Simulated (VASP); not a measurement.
# SrTiO3 (P4/mmm) in VASP: further runs, part 2 of 2

VASP 6.6.1.

## 3. Single point, PBE+U

File INCAR:

```
SYSTEM = SrTiO3
PREC = Accurate
ENCUT = 520
EDIFF = 1E-7
ISMEAR = 0
SIGMA = 0.02
LREAL = .FALSE.
LASPH = .TRUE.
NELM = 150
ALGO = Normal
ISIF = 2
LWAVE = .FALSE.
LCHARG = .FALSE.
LMAXMIX = 4
LDAU = .TRUE.
LDAUTYPE = 2
LDAUL = -1 2 -1
LDAUU = 0 4 0
LDAUJ = 0 0 0
LDAUPRINT = 1
GGA = PE
NBANDS = 28
```

File KPOINTS:

```
regular mesh
0
G
  8 8 8
  0 0 0
```

File POSCAR:

```
SrTiO3
1.0
    4.1247506611      0.0000000000      0.0000000000
    0.0000000000      4.1247506611      0.0000000000
    0.0000000000      0.0000000000      3.8498416718
Sr Ti O
1 1 3
Direct
    0.0000000000      0.0000000000      0.0000000000
    0.5000000000      0.5000000000      0.5000000000
    0.5000000000      0.0000000000      0.5000000000
    0.5000000000      0.5000000000      0.0000000000
    0.0000000000      0.5000000000      0.5000000000
```

Potentials or basis: VASP PAW PBE potentials, release 64 (Sr_sv, Ti_sv, O).

On the command line:

```sh
$ cat potpaw_PBE.64/Sr_sv/POTCAR potpaw_PBE.64/Ti_sv/POTCAR potpaw_PBE.64/O/POTCAR > POTCAR
$ mpirun -np 1 vasp_std > vasp.out
```

OUTCAR:

```text
SYSTEM = SrTiO3
   PREC = Accurate
   ENCUT = 520
   EDIFF = 1E-7
   ISMEAR = 0
   LREAL = .FALSE.
   LASPH = .TRUE.
   NELM = 150
   ISIF = 2
   GGA = PE

 ion  position               nearest neighbor table
   1  0.000  0.000  0.000-   3 2.82   5 2.82   3 2.82   5 2.82   5 2.82   5 2.82   3 2.82   3 2.82
                             4 2.92   4 2.92   4 2.92   4 2.92   2 3.49   2 3.49   2 3.49   2 3.49
   2  0.500  0.500  0.500-   4 1.92   4 1.92   5 2.06   3 2.06   3 2.06   5 2.06   1 3.49   1 3.49
                             1 3.49   1 3.49   1 3.49   1 3.49   1 3.49   1 3.49
   3  0.500  0.000  0.500-   2 2.06   2 2.06   1 2.82   1 2.82   1 2.82   1 2.82
   4  0.500  0.500  0.000-   2 1.92   2 1.92   1 2.92   1 2.92   1 2.92   1 2.92
   5  0.000  0.500  0.500-   2 2.06   2 2.06   1 2.82   1 2.82   1 2.82   1 2.82

  LATTYP: Found a simple tetragonal cell.
 ALAT       =     4.1247506611
 C/A-ratio  =     0.9333513679

  Lattice vectors:

 A1 = (   4.1247506611,   0.0000000000,   0.0000000000)
 A2 = (   0.0000000000,   4.1247506611,   0.0000000000)
 A3 = (   0.0000000000,   0.0000000000,   3.8498416718)

Analysis of symmetry for initial positions (statically):
=====================================================================
 Subroutine PRICEL returns:
 Original cell was already a primitive cell.

 Routine SETGRP: Setting up the symmetry group for a
 simple tetragonal supercell.

 Subroutine GETGRP returns: Found 16 space group operations
 (whereof 16 operations were pure point group operations)
 out of a pool of 16 trial point group operations.

The static configuration has the point symmetry D_4h.

Analysis of symmetry for dynamics (positions and initial velocities):
=====================================================================
 Subroutine PRICEL returns:
 Original cell was already a primitive cell.

 Routine SETGRP: Setting up the symmetry group for a
 simple tetragonal supercell.

 Subroutine GETGRP returns: Found 16 space group operations
 (whereof 16 operations were pure point group operations)
 out of a pool of 16 trial point group operations.

The dynamic configuration has the point symmetry D_4h.

 Subroutine INISYM returns: Found 16 space group operations
 (whereof 16 operations are pure point group operations),
 and found     1 'primitive' translations

----------------------------------------------------------------------------------------

                                     Primitive cell

  volume of cell :      65.4995

  direct lattice vectors                    reciprocal lattice vectors
     4.124750661  0.000000000  0.000000000     0.242438897  0.000000000  0.000000000
     0.000000000  4.124750661  0.000000000     0.000000000  0.242438897  0.000000000
     0.000000000  0.000000000  3.849841672     0.000000000  0.000000000  0.259750942

  length of vectors
     4.124750661  4.124750661  3.849841672     0.242438897  0.242438897  0.259750942

  position of ions in fractional coordinates (direct lattice)
     0.000000000  0.000000000  0.000000000
     0.500000000  0.500000000  0.500000000
     0.500000000  0.000000000  0.500000000
     0.500000000  0.500000000  0.000000000
     0.000000000  0.500000000  0.500000000
[... 105 lines left out ...]
 LDA+U is selected, type is set to LDAUTYPE =  2
   angular momentum for each species LDAUL =    -1    2   -1
   U (eV)           for each species LDAUU =   0.0  4.0  0.0
   J (eV)           for each species LDAUJ =   0.0  0.0  0.0
   GGA     = PE    functional components
   LHFCALC =     F    Hartree Fock is set to
   AEXX    =    0.0000 exact exchange contribution
   IVDW    =     0    specifies the selected vdW correction
   LEPSILON=     F    determine dielectric tensor
   LRPA    =     F    only Hartree local field effects (RPA)
 non-spin polarized calculation
 Gauss-broadening in eV      SIGMA  =   0.02
  energy-cutoff  :      520.00
  volume of cell :       65.50
 maximum number of plane-waves:      1790
 NGX is ok and might be reduce to    32

atom =   2  type =  2  l = 2

 onsite density matrix

spin component  1

  0.0894 -0.0000  0.0000  0.0000 -0.0000
 -0.0000  0.1063  0.0000  0.0000  0.0000
  0.0000  0.0000  0.2578  0.0000  0.0000
  0.0000  0.0000  0.0000  0.1063 -0.0000
 -0.0000  0.0000  0.0000 -0.0000  0.2146

spin component  2

  0.0894 -0.0000  0.0000  0.0000 -0.0000
 -0.0000  0.1063  0.0000  0.0000  0.0000
  0.0000  0.0000  0.2578  0.0000  0.0000
  0.0000  0.0000  0.0000  0.1063 -0.0000
 -0.0000  0.0000  0.0000 -0.0000  0.2146

 occupancies and eigenvectors

  o =  0.0894  v =  1.0000  0.0000  0.0000  0.0000  0.0000  0.0000  0.0000  0.0000  0.0000  0.0000      0.0000  0.0000  0.0000  0.0000  0.0000  0.0000  0.0000  0.0000  0.0000  0.0000
  o =  0.0894  v =  0.0000  0.0000  0.0000  0.0000  0.0000  1.0000  0.0000  0.0000  0.0000  0.0000      0.0000  0.0000  0.0000  0.0000  0.0000  0.0000  0.0000  0.0000  0.0000  0.0000
  o =  0.1063  v =  0.0000 -0.3981 -0.0000 -0.9174  0.0000  0.0000  0.0000  0.0000  0.0000  0.0000      0.0000  0.0000  0.0000  0.0000  0.0000  0.0000  0.0000  0.0000  0.0000  0.0000
  o =  0.1063  v =  0.0000  0.0000  0.0000  0.0000  0.0000  0.0000 -0.3981 -0.0000 -0.9174  0.0000      0.0000  0.0000  0.0000  0.0000  0.0000  0.0000  0.0000  0.0000  0.0000  0.0000
  o =  0.1063  v =  0.0000  0.0000  0.0000  0.0000  0.0000  0.0000  0.9174 -0.0000 -0.3981 -0.0000      0.0000  0.0000  0.0000  0.0000  0.0000  0.0000  0.0000  0.0000  0.0000  0.0000
  o =  0.1063  v =  0.0000  0.9174 -0.0000 -0.3981 -0.0000  0.0000  0.0000  0.0000  0.0000  0.0000      0.0000  0.0000  0.0000  0.0000  0.0000  0.0000  0.0000  0.0000  0.0000  0.0000
  o =  0.2146  v =  0.0000  0.0000  0.0000  0.0000  0.0000  0.0000  0.0000 -0.0000 -0.0000  1.0000      0.0000  0.0000  0.0000  0.0000  0.0000  0.0000  0.0000  0.0000  0.0000  0.0000
  o =  0.2146  v =  0.0000  0.0000 -0.0000 -0.0000  1.0000  0.0000  0.0000  0.0000  0.0000  0.0000      0.0000  0.0000  0.0000  0.0000  0.0000  0.0000  0.0000  0.0000  0.0000  0.0000
  o =  0.2578  v =  0.0000  0.0000  0.0000  0.0000  0.0000  0.0000  0.0000 -1.0000  0.0000 -0.0000      0.0000  0.0000  0.0000  0.0000  0.0000  0.0000  0.0000  0.0000  0.0000  0.0000
  o =  0.2578  v =  0.0000  0.0000 -1.0000  0.0000 -0.0000  0.0000  0.0000  0.0000  0.0000  0.0000      0.0000  0.0000  0.0000  0.0000  0.0000  0.0000  0.0000  0.0000  0.0000  0.0000

 number of electron      40.0000026 magnetization

 Free energy of the ion-electron system (eV)
  ---------------------------------------------------
  ext. energy  EPLUGINS =         0.00000000
  ---------------------------------------------------
  free energy    TOTEN  =       -37.22265249 eV

  energy without entropy =      -37.22265249  energy(sigma->0) =      -37.22265249

 E-fermi :   3.6763     XC(G=0): -10.7832

 val. band max:        3.5649963572   @ k =   0.5000   0.5000   0.5000
 cond. band min:       5.6681402805   @ k =   0.0000   0.0000   0.0000
 fundamental gap:      2.1031439234
 Fermi energy:         3.6763047245

 k-point     1 :       0.0000    0.0000    0.0000
  band No.  band energies     occupation
      1     -54.3725      2.00000
      2     -30.5287      2.00000
      3     -30.5184      2.00000
      4     -30.5184      2.00000
      5     -29.5400      2.00000
      6     -13.7016      2.00000
[... 733 lines left out ...]
     27      10.8150      0.00000
     28      11.7349      0.00000

 [... further k-points ...]

------------------------ aborting loop because EDIFF is reached ----------------------------------------

  FORCE on cell =-STRESS in cart. coord.  units (eV):
  Direction    XX          YY          ZZ          XY          YZ          ZX
  --------------------------------------------------------------------------------------
  -------------------------------------------------------------------------------------
  Total       -4.3576485     -4.3576485      1.3628975      0.0000000      0.0000000      0.0000000
  in kB     -106.5919737   -106.5919737     33.3376898      0.0000000      0.0000000      0.0000000
  external PRESSURE =     -59.9487525 kB  Pullay stress =       0.0000000 kB

 VOLUME and BASIS-vectors are now :
 -----------------------------------------------------------------------------
  energy-cutoff  :      520.00
  volume of cell :       65.50
      direct lattice vectors                 reciprocal lattice vectors
     4.124750661  0.000000000  0.000000000     0.242438897  0.000000000  0.000000000
     0.000000000  4.124750661  0.000000000     0.000000000  0.242438897  0.000000000
     0.000000000  0.000000000  3.849841672     0.000000000  0.000000000  0.259750942

 POSITION                                       TOTAL-FORCE (eV/Angst)
 -----------------------------------------------------------------------------------
      0.00000      0.00000      0.00000         0.000000      0.000000      0.000000
      2.06238      2.06238      1.92492         0.000000      0.000000      0.000000
      2.06238      0.00000      1.92492         0.000000      0.000000      0.000000
      2.06238      2.06238      0.00000         0.000000      0.000000      0.000000
      0.00000      2.06238      1.92492         0.000000      0.000000      0.000000
 -----------------------------------------------------------------------------------
    total drift:                                0.000000     -0.000000     -0.000000

  FREE ENERGIE OF THE ION-ELECTRON SYSTEM (eV)
  ---------------------------------------------------
  free  energy   TOTEN  =       -37.2226524887 eV

  energy  without entropy=      -37.2226524887  energy(sigma->0) =      -37.22265249
```

Run time: 3.7 min. Hardware: 1 thread of Intel Xeon 8259CL, shared host; peak memory 0.28 GiB.

What came out:

```yaml
Free_energy: -37.2227 eV
Pressure: -6.0 GPa
Band_gap_on_the_k_mesh: 2.10 eV (least direct gap 2.54 eV)
```

Stress tensor (GPa, compression positive):
```
-10.66   0.00   0.00
  0.00 -10.66   0.00
  0.00   0.00   3.33
```

Eigenvalues of the final occupation matrices:
| site | spin | trace | eigenvalues |
| --- | --- | --- | --- |
| site 2 d | 1 | 0.77 | 0.09 0.11 0.11 0.21 0.26 |
| site 2 d | 2 | 0.77 | 0.09 0.11 0.11 0.21 0.26 |

Caveat: the stress differs along the axes, from -11 to 3 GPa.
